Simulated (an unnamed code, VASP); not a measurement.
Two plane-wave programs on TiO2

```
CELL_PARAMETERS angstrom
5.58222 0.00000 0.00000
-2.79111 4.83435 0.00000
0.00000 0.00000 6.08247
ATOMIC_POSITIONS crystal
Ti 0.46694 0.00000 0.33333
Ti 0.00000 0.46694 0.66667
Ti 0.53306 0.53306 0.00000
O 0.58107 0.85143 0.12066
O 0.72963 0.14857 0.54600
O 0.27037 0.41893 0.78733
O 0.85143 0.58107 0.87934
O 0.14857 0.72963 0.45400
O 0.41893 0.27037 0.21267
```

Alike in both runs: task relaxation of cell and atoms; functional PBE; k mesh 6 × 6 × 5; occupations fermi-dirac, width 0.05 eV; no spin polarisation; Hubbard terms Ti d U = 3.0 eV.

|  | VASP | unnamed code |
| --- | --- | --- |
| version | VASP 6.6.1 | unnamed code |
| potentials or method | VASP PAW PBE potentials, release 64 (Ti_sv, O) | unnamed-code PAW |
| plane-wave cutoff (eV) | 600 | 420 |
| valence electrons in the cell | 72 | 72 |

The unnamed code gave:

| Item | Value |
| --- | --- |
| gap on the k mesh at the Fermi level, each at its own relaxed structure (eV) | 3.64 |
| relaxed volume (Å³/atom) | 20.36 |
| relaxed length of the cell vector where the two differ most in proportion (Å) | 5.774 |

Question: Estimate VASP's values.

Answer: gap on the k mesh at the Fermi level, each at its own relaxed structure (eV): 3.65; relaxed volume (Å³/atom): 20.49; relaxed length of the cell vector where the two differ most in proportion (Å): 5.792.

The programs project onto different local orbitals, so the same U acts differently, and such runs can settle in different states.

Noted on the unnamed code's run: odd divisions of the mesh miss points on the zone boundary, where band edges often lie, so the gap on the mesh can be too wide; the plane-wave basis is chosen anew once the cell has moved, so the energies of steps on either side of that aren't comparable.

Time and hardware:

- unnamed code: 41 s of wall time on 4 threads of an AMD EPYC 9R45 (Zen 5), started by `dft run input.yaml --threads 4 --pin off --max-ram 11264MiB --backend cpu --events-out ev --progress --plain --runs-dir out`.

Each run was timed once on a host shared with other jobs, which can slow it. The unnamed code's time covers its whole relaxation, of 19 steps. The unnamed code was a development build. These times show the scale of the cost.
